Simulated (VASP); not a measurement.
# AlN (F-43m) in VASP: notebook

Aim: see how the results for AlN move with the level of theory and the settings. Levels: LDA, PBE. Tasks: vibrations by perturbation theory, dielectric tensor, elastic constants.

Program: VASP 6.6.1. These are calculated values, not measurements. Logs are shortened: lines on timing, memory, paths and dates and some standing lists are left out, and cuts for length are marked.

## (1) The cell of the first run

It takes space group F-43m (No. 216, cubic). The conventional cell has a = 4.368 Å, b = 4.368 Å, c = 4.368 Å, α = 90.00°, β = 90.00°, γ = 90.00°. Al (site symmetry -43m) has 4 N at 1.89 Å within 2.5 Å. N (site symmetry -43m) has 4 Al at 1.89 Å within 2.5 Å.

## (2) Vibrations by perturbation theory, LDA

The input, INCAR:

```
SYSTEM = AlN
  PREC = Accurate
  ENCUT = 520
  EDIFF = 1E-8
  ISMEAR = 0
  SIGMA = 0.01
  LREAL = .FALSE.
  LASPH = .TRUE.
  NELM = 80
  ALGO = Normal
  ISIF = 2
  LWAVE = .FALSE.
  LCHARG = .FALSE.
  NBANDS = 11
  IBRION = 8
  NSW = 1
  LEPSILON = .TRUE.
```

The input, KPOINTS:

```
Automatic mesh
0
G
  7 7 7
  0 0 0
```

The input, POSCAR:

```
AlN
1.0
    0.0000000000      2.1839935596      2.1839935596
    2.1839935596      0.0000000000      2.1839935596
    2.1839935596      2.1839935596      0.0000000000
Al N
1 1
Direct
    0.0000000000      0.0000000000      0.0000000000
    0.2500000000      0.2500000000      0.2500000000
```

Potentials or basis: VASP PAW LDA potentials, release 64 (Al, N).

On the command line:

```bash
> cat potpaw_LDA.64/Al/POTCAR potpaw_LDA.64/N/POTCAR > POTCAR
> mpirun -np 1 vasp_std > vasp.out
```

OUTCAR:

```text
SYSTEM = AlN
   PREC = Accurate
   ENCUT = 520
   EDIFF = 1E-8
   ISMEAR = 0
   LREAL = .FALSE.
   LASPH = .TRUE.
   NELM = 80
   ISIF = 2
   IBRION = 8
   NSW = 1
   LEPSILON = .TRUE.

 ion  position               nearest neighbor table
   1  0.000  0.000  0.000-   2 1.89   2 1.89   2 1.89   2 1.89
   2  0.250  0.250  0.250-   1 1.89   1 1.89   1 1.89   1 1.89

  LATTYP: Found a face centered cubic cell.
 ALAT       =     4.3679871192

  Lattice vectors:

 A1 = (   0.0000000000,   2.1839935596,   2.1839935596)
 A2 = (   2.1839935596,   0.0000000000,   2.1839935596)
 A3 = (   2.1839935596,   2.1839935596,   0.0000000000)

Analysis of symmetry for initial positions (statically):
=====================================================================
 Subroutine PRICEL returns:
 Original cell was already a primitive cell.

 Routine SETGRP: Setting up the symmetry group for a
 face centered cubic supercell.

 Subroutine GETGRP returns: Found 24 space group operations
 (whereof 24 operations were pure point group operations)
 out of a pool of 48 trial point group operations.

The static configuration has the point symmetry T_d .

Analysis of symmetry for dynamics (positions and initial velocities):
=====================================================================
 Subroutine PRICEL returns:
 Original cell was already a primitive cell.

 Routine SETGRP: Setting up the symmetry group for a
 face centered cubic supercell.

 Subroutine GETGRP returns: Found 24 space group operations
 (whereof 24 operations were pure point group operations)
 out of a pool of 48 trial point group operations.

The dynamic configuration has the point symmetry T_d .

 Subroutine INISYM returns: Found 24 space group operations
 (whereof 24 operations are pure point group operations),
 and found     1 'primitive' translations

----------------------------------------------------------------------------------------

                                     Primitive cell

  volume of cell :      20.8345

  direct lattice vectors                    reciprocal lattice vectors
     0.000000000  2.183993560  2.183993560    -0.228938404  0.228938404  0.228938404
     2.183993560  0.000000000  2.183993560     0.228938404 -0.228938404  0.228938404
     2.183993560  2.183993560  0.000000000     0.228938404  0.228938404 -0.228938404

  length of vectors
     3.088633312  3.088633312  3.088633312     0.396532948  0.396532948  0.396532948

  position of ions in fractional coordinates (direct lattice)
     0.000000000  0.000000000  0.000000000
     0.250000000  0.250000000  0.250000000

  ion indices of the primitive-cell ions
   primitive index   ion index
                 1           1
                 2           2

----------------------------------------------------------------------------------------

 KPOINTS: Automatic mesh

Automatic generation of k-mesh.
 Grid dimensions read from file:
 generate k-points for:    7    7    7

 Generating k-lattice:

[... 421 lines left out ...]

 Free energy of the ion-electron system (eV)
  ---------------------------------------------------
  ---------------------------------------------------
  free energy    TOTEN  =        -0.22253715 eV

  energy without entropy =       -0.22253715

------------------------ aborting loop because EDIFF is reached ----------------------------------------

--------------------------------------- Ionic step        2  -------------------------------------------

------------------------ aborting loop because EDIFF is reached ----------------------------------------

--------------------------------------- Ionic step        3  -------------------------------------------

------------------------ aborting loop because EDIFF is reached ----------------------------------------

 PIEZOELECTRIC TENSOR FIELD DIRECTION 3  (e Angst)
 -----------------------------------------------------------------------------
    -0.00035 -0.80170  0.00000           ( -0.00000 -0.00940  0.00000)
    -0.80170 -0.00035  0.00000           ( -0.00940 -0.00000  0.00000)
     0.00000  0.00000  0.00025           (  0.00000  0.00000 -0.00000)

 PIEZOELECTRIC TENSOR FIELD DIRECTION 3  (C/m^2)
 -----------------------------------------------------------------------------
    -0.00027 -0.61651  0.00000
    -0.61651 -0.00027  0.00000
     0.00000  0.00000  0.00019

--------------------------------------- Ionic step        4  -------------------------------------------

------------------------ aborting loop because EDIFF is reached ----------------------------------------

[... ionic steps 5 to 6 ...]

--------------------------------------- Ionic step        7  -------------------------------------------

 Free energy of the ion-electron system (eV)
  ---------------------------------------------------
  ---------------------------------------------------
  free energy    TOTEN  =        -0.23437471 eV

  energy without entropy =       -0.23437471

------------------------ aborting loop because EDIFF is reached ----------------------------------------

 INTERNAL STRAIN TENSOR  FOR ION    2  DIRECTION 1   (eV/Angst):
 -----------------------------------------------------------------------------
    -0.01372  0.00000  0.00000
     0.00000  0.00740 -8.68561
     0.00000 -8.68561  0.00740

 MACROSCOPIC STATIC DIELECTRIC TENSOR (including local field effects in DFT)
 ------------------------------------------------------
           4.612328     0.000000     0.000000
          -0.000000     4.612328     0.000000
           0.000000     0.000000     4.612328
 ------------------------------------------------------

 PIEZOELECTRIC TENSOR (including local field effects)  for field in x, y, z        (e  Angst)
          XX          YY          ZZ          XY          YZ          ZX
  --------------------------------------------------------------------------------
  x     0.00000    -0.00000    -0.00000     0.00000    -0.80098     0.00000
  y    -0.00000     0.00000    -0.00000     0.00000     0.00000    -0.80098
  z    -0.00000    -0.00000     0.00000    -0.80098     0.00000     0.00000

 PIEZOELECTRIC TENSOR (including local field effects)  for field in x, y, z        (C/m^2)
          XX          YY          ZZ          XY          YZ          ZX
  --------------------------------------------------------------------------------
  x     0.00000    -0.00000    -0.00000     0.00000    -0.61595     0.00000
  y    -0.00000     0.00000    -0.00000     0.00000     0.00000    -0.61595
  z    -0.00000    -0.00000     0.00000    -0.61595     0.00000     0.00000

 BORN EFFECTIVE CHARGES (including local field effects) (in |e|, cummulative output)
 ---------------------------------------------------------------------------------
 ion    1
    1     2.53574     0.00000    -0.00000
    2     0.00000     2.53574     0.00000
    3     0.00000     0.00000     2.53574
 ion    2
    1    -2.53574     0.00000     0.00000
    2     0.00000    -2.53574     0.00000
    3    -0.00000    -0.00000    -2.53574

 INTERNAL STRAIN TENSOR FOR ION    2 for displacements in x,y,z  (eV/Angst):
          X           Y           Z          XY          YZ          ZX
  --------------------------------------------------------------------------------
  x    -0.00000     0.00000     0.00000     0.00000    -8.68561     0.00000
  y     0.00000    -0.00000     0.00000     0.00000     0.00000    -8.68561
  z     0.00000     0.00000    -0.00000    -8.68561     0.00000     0.00000

 SECOND DERIVATIVES (NOT SYMMETRIZED)
 ------------------------------------
               1X          1Y          1Z          2X          2Y          2Z
  1X   -14.475496    0.000000    0.000000   14.475496    0.000000    0.000000
  1Y     0.000000  -14.475496    0.000000    0.000000   14.475496    0.000000
  1Z     0.000000    0.000000  -14.475496    0.000000    0.000000   14.475496
  2X    14.480020    0.000000    0.000000  -14.480020    0.000000    0.000000
  2Y     0.000000   14.480020    0.000000    0.000000  -14.480020    0.000000
  2Z     0.000000    0.000000   14.480020    0.000000    0.000000  -14.480020

 Eigenvectors and eigenvalues of the dynamical matrix
 ----------------------------------------------------

   1 f  =   19.592965 THz   123.106229 2PiTHz  653.550962 cm-1    81.029956 meV
             X         Y         Z           dx          dy          dz
      0.000000  0.000000  0.000000    -0.584438   -0.000000    0.000000
      1.091997  1.091997  1.091997     0.811439   -0.000000    0.000000
[... 21 lines left out ...]
   6 f/i=    0.001452 THz     0.009122 2PiTHz    0.048425 cm-1     0.006004 meV
             X         Y         Z           dx          dy          dz
      0.000000  0.000000  0.000000     0.793456    0.160762   -0.054911
      1.091997  1.091997  1.091997     0.571486    0.115789   -0.039550

--------------------------------------------------------------------------------------------------------

 MACROSCOPIC STATIC DIELECTRIC TENSOR IONIC CONTRIBUTION
 ------------------------------------------------------
           3.857358    -0.000000     0.000000
          -0.000000     3.857358     0.000000
           0.000000     0.000000     3.857358
 ------------------------------------------------------

 ELASTIC MODULI CONTR FROM IONIC RELAXATION (kBar)
 Direction    XX          YY          ZZ          XY          YZ          ZX
 --------------------------------------------------------------------------------
 XX          -0.0000      0.0000      0.0000      0.0000     -0.0000     -0.0000
 YY           0.0000     -0.0000      0.0000      0.0000      0.0000     -0.0000
 ZZ           0.0000      0.0000     -0.0000     -0.0000      0.0000     -0.0000
 XY           0.0000      0.0000     -0.0000   -379.8529     -0.0000     -0.0000
 YZ          -0.0000      0.0000      0.0000     -0.0000   -379.8529      0.0000
 ZX          -0.0000     -0.0000     -0.0000     -0.0000      0.0000   -379.8529
 --------------------------------------------------------------------------------

 PIEZOELECTRIC TENSOR IONIC CONTR  for field in x, y, z        (C/m^2)
          XX          YY          ZZ          XY          YZ          ZX
  --------------------------------------------------------------------------------
  x     0.00000    -0.00000    -0.00000     0.00000     1.13900    -0.00000
  y     0.00000     0.00000     0.00000     0.00000    -0.00000     1.13900
  z    -0.00000    -0.00000     0.00000     1.13900     0.00000     0.00000
```

It took 55 s on 1 thread of Intel Xeon 6975P-C, shared host; peak memory 0.16 GiB.

What came out:

| Property | Result |
| --- | --- |
| Electronic dielectric tensor (diagonal) | 4.61 |
| Born charges (mean of the diagonal) | Al +2.54; N -2.54 e |
| Highest phonon frequency at Γ, LO-TO splitting left out | 654 cm⁻¹ |

Phonon frequencies in cm⁻¹ (negative: imaginary):
```
              q point        frequencies
(0.000, 0.000, 0.000)  0 0 0 654 654 654
```

Electronic dielectric tensor:
```
4.61 0.00 0.00
0.00 4.61 0.00
0.00 0.00 4.61
```

Born effective charge tensors (e):
atom 1, Al
```
2.54 0.00 0.00
0.00 2.54 0.00
0.00 0.00 2.54
```
atom 2, N
```
-2.54  0.00  0.00
 0.00 -2.54  0.00
 0.00  0.00 -2.54
```

Caveat: the cell wasn't relaxed at this level first, which shifts response properties.

## (3) Dielectric tensor, PBE

The input, INCAR:

```
SYSTEM = AlN
  PREC = Accurate
  ENCUT = 520
  EDIFF = 1E-8
  ISMEAR = 0
  SIGMA = 0.01
  LREAL = .False.
  LASPH = .True.
  NELM = 100
  ALGO = Normal
  ISIF = 2
  LWAVE = .False.
  LCHARG = .False.
  GGA = PE
  LEPSILON = .True.
```

The input, KPOINTS:

```
Automatic mesh
0
Gamma
  10 10 10
  0 0 0
```

POSCAR is that of step 2.

Potentials or basis: VASP PAW PBE potentials, release 64 (Al, N).

On the command line:

```bash
> cat potpaw_PBE.64/Al/POTCAR potpaw_PBE.64/N/POTCAR > POTCAR
> mpirun -np 1 vasp_std > vasp.out
```

OUTCAR:

```text
SYSTEM = AlN
   PREC = Accurate
   ENCUT = 520
   EDIFF = 1E-8
   ISMEAR = 0
   LREAL = .False.
   LASPH = .True.
   NELM = 100
   ISIF = 2
   GGA = PE
   LEPSILON = .True.

 ion  position               nearest neighbor table
   1  0.000  0.000  0.000-   2 1.89   2 1.89   2 1.89   2 1.89
   2  0.250  0.250  0.250-   1 1.89   1 1.89   1 1.89   1 1.89

  LATTYP: Found a face centered cubic cell.
 ALAT       =     4.3679871192

  Lattice vectors:

 A1 = (   0.0000000000,   2.1839935596,   2.1839935596)
 A2 = (   2.1839935596,   0.0000000000,   2.1839935596)
[... 511 lines left out ...]
 -----------------------------------------------------------------------------
    -0.00032 -0.62112  0.00000
    -0.62112 -0.00032  0.00000
     0.00000  0.00000  0.00033

 MACROSCOPIC STATIC DIELECTRIC TENSOR (including local field effects in DFT)
 ------------------------------------------------------
           4.576741     0.000000    -0.000000
           0.000000     4.576741     0.000000
          -0.000000     0.000000     4.576741
 ------------------------------------------------------

 PIEZOELECTRIC TENSOR (including local field effects)  for field in x, y, z        (e  Angst)
          XX          YY          ZZ          XY          YZ          ZX
  --------------------------------------------------------------------------------
  x    -0.00000    -0.00000    -0.00000     0.00000    -0.80742     0.00000
  y     0.00000    -0.00000    -0.00000     0.00000     0.00000    -0.80742
  z    -0.00000    -0.00000     0.00000    -0.80742     0.00000     0.00000

 PIEZOELECTRIC TENSOR (including local field effects)  for field in x, y, z        (C/m^2)
          XX          YY          ZZ          XY          YZ          ZX
  --------------------------------------------------------------------------------
  x    -0.00000    -0.00000    -0.00000     0.00000    -0.62091     0.00000
  y     0.00000    -0.00000    -0.00000     0.00000     0.00000    -0.62091
  z    -0.00000    -0.00000     0.00000    -0.62091     0.00000     0.00000

 BORN EFFECTIVE CHARGES (including local field effects) (in |e|, cummulative output)
 ---------------------------------------------------------------------------------
 ion    1
    1     2.53381     0.00000     0.00000
    2    -0.00000     2.53381     0.00000
    3     0.00000    -0.00000     2.53381
 ion    2
    1    -2.53381    -0.00000    -0.00000
    2     0.00000    -2.53381    -0.00000
    3     0.00000     0.00000    -2.53381
```

OSZICAR:

```text
N       E                     dE             d eps       ncg     rms          rms(c)
DAV:   1     0.110576751482E+02    0.11058E+02   -0.41477E+03   800   0.840E+02
DAV:   2    -0.166627984882E+02   -0.27720E+02   -0.25990E+02  1008   0.144E+02
DAV:   3    -0.172191308950E+02   -0.55633E+00   -0.55633E+00   920   0.263E+01
[... 12 lines left out ...]
RMM:   5    -0.226561436087E+00   -0.24034E-02   -0.10105E-04  4554   0.999E-02    0.103E-02
RMM:   6    -0.226696284353E+00   -0.13485E-03   -0.16128E-06  4830   0.126E-02    0.447E-03
RMM:   7    -0.226824189731E+00   -0.12791E-03   -0.59659E-07  4676   0.783E-03    0.333E-04
RMM:   8    -0.226824039144E+00    0.15059E-06   -0.80682E-09  4964   0.551E-04    0.124E-04
RMM:   9    -0.226824308887E+00   -0.26974E-06   -0.23707E-09  4234   0.335E-04    0.123E-05
RMM:  10    -0.226824337137E+00   -0.28250E-07    0.12085E-12  2723   0.380E-05    0.388E-06
```

stdout:

```text
POSCAR found type information on POSCAR AlN
 POSCAR found :  2 types and       2 ions
 scaLAPACK will be used
 LDA part: xc-table for (Slater+PW92), standard interpolation
 POSCAR, INCAR and KPOINTS ok, starting setup
 FFT: planning ... GRIDC
 FFT: planning ... GRID_SOFT
 FFT: planning ... GRID
 WAVECAR not read
 entering main loop
 Linear response reoptimize wavefunctions to high precision
 Linear response G [H, r] |phi>, progress :
  Direction:   1
 Linear response G [H, r] |phi>, progress :
  Direction:   2
 Linear response G [H, r] |phi>, progress :
  Direction:   3
 Linear response to external field (no local field effect), progress :
  Direction:   1
 dielectric tensor                  component  1 :     5.434     1.704     0.330
 Linear response to external field (no local field effect), progress :
  Direction:   2
 dielectric tensor                  component  2 :     1.704     5.225    -0.325
 Linear response to external field (no local field effect), progress :
  Direction:   3
 dielectric tensor                  component  3 :     0.330    -0.326     3.505
 Linear response to external field, progress :
  Direction:   1
 dielectric tensor                  component  1 :     4.577     0.678     0.379
 Linear response to external field, progress :
  Direction:   2
 dielectric tensor                  component  2 :     0.533     4.577     0.437
 Linear response to external field, progress :
  Direction:   3
 dielectric tensor                  component  3 :     0.428     0.629     4.577
 Born effective charges drift removed
```

Wall time 70 s (1 thread of Intel Xeon 6975P-C, shared host); peak memory 0.2 GiB.

Results:

| Item | Value |
| --- | --- |
| Band gap on the k mesh | 3.32 eV, indirect (least direct gap 4.20 eV) |
| Electronic dielectric tensor (diagonal) | 4.58 |
| Born charges (mean of the diagonal) | Al +2.53; N -2.53 e |

Electronic dielectric tensor:
```
4.58 0.00 0.00
0.00 4.58 0.00
0.00 0.00 4.58
```

Born effective charge tensors (e):
atom 1, Al
```
2.53 0.00 0.00
0.00 2.53 0.00
0.00 0.00 2.53
```
atom 2, N
```
-2.53  0.00  0.00
 0.00 -2.53  0.00
 0.00  0.00 -2.53
```

A k mesh can miss the band edges. As with any semilocal functional, this PBE gap is likely too small.

## (4) Elastic constants, LDA

The input, INCAR:

```
SYSTEM = AlN
PREC = Accurate ; ENCUT = 600
EDIFF = 1E-8 ; ISMEAR = 0
SIGMA = 0.01 ; LREAL = .False.
LASPH = .True. ; NELM = 100
ALGO = Normal ; ISIF = 3
LWAVE = .False. ; LCHARG = .False.
GGA = CA ; NBANDS = 11
IBRION = 6 ; NFREE = 2
POTIM = 0.015 ; NSW = 1
```

The input, KPOINTS:

```
Automatic mesh
0
Gamma
  7 7 7
  0 0 0
```

POSCAR is that of step 3.

Potentials or basis: VASP PAW LDA potentials, release 64 (Al, N).

On the command line:

```bash
> cat potpaw_LDA.64/Al/POTCAR potpaw_LDA.64/N/POTCAR > POTCAR
> mpirun -np 1 vasp_std > vasp.out
```

It took 2.9 min on 1 thread of Intel Xeon 6975P-C, shared host; peak memory 0.18 GiB.

It converged, with:

```
Elastic constants C11, C12, C44                         : 288, 154, 184 GPa
Voigt bulk modulus                                      : 199 GPa
Highest phonon frequency at Γ, LO-TO splitting left out : 653 cm⁻¹
```

Phonon frequencies in cm⁻¹ (negative: imaginary):
```csv
q point,frequencies
"(0.000, 0.000, 0.000)",0 0 0 653 653 653
```

Elastic tensor in Voigt notation (GPa, in the Cartesian axes of the cell as first typed):
```
288 154 154   0   0   0
154 288 154   0   0   0
154 154 288   0   0   0
  0   0   0 184   0   0
  0   0   0   0 184   0
  0   0   0   0   0 184
```

Clamped-ion elastic tensor (GPa):
```
288 154 154   0   0   0
154 288 154   0   0   0
154 154 288   0   0   0
  0   0   0 225   0   0
  0   0   0   0 225   0
  0   0   0   0   0 225
```

On the elastic constants: the cell is under a tension of 3.1 GPa (a pressure of −3.1 GPa), the mean of the first three numbers on the first "in kB" line of OUTCAR. By convention, VASP's IBRION = 6 tables give the curvature of the energy in logarithmic strain, while the moduli and stability follow from the slopes of stress against strain. In a stressed cell the two differ by the pressure in the nine constants of the upper-left block (C11, C12, …, C33). So 3.1 GPa was taken from those nine, and the others, such as C44, are unchanged. That makes C11 288 GPa in place of 292, and the Voigt bulk modulus 199 GPa in place of 202.

Caveat: the cell is under stress, which shifts elastic constants.

(Part 1 of 2 ends here.)
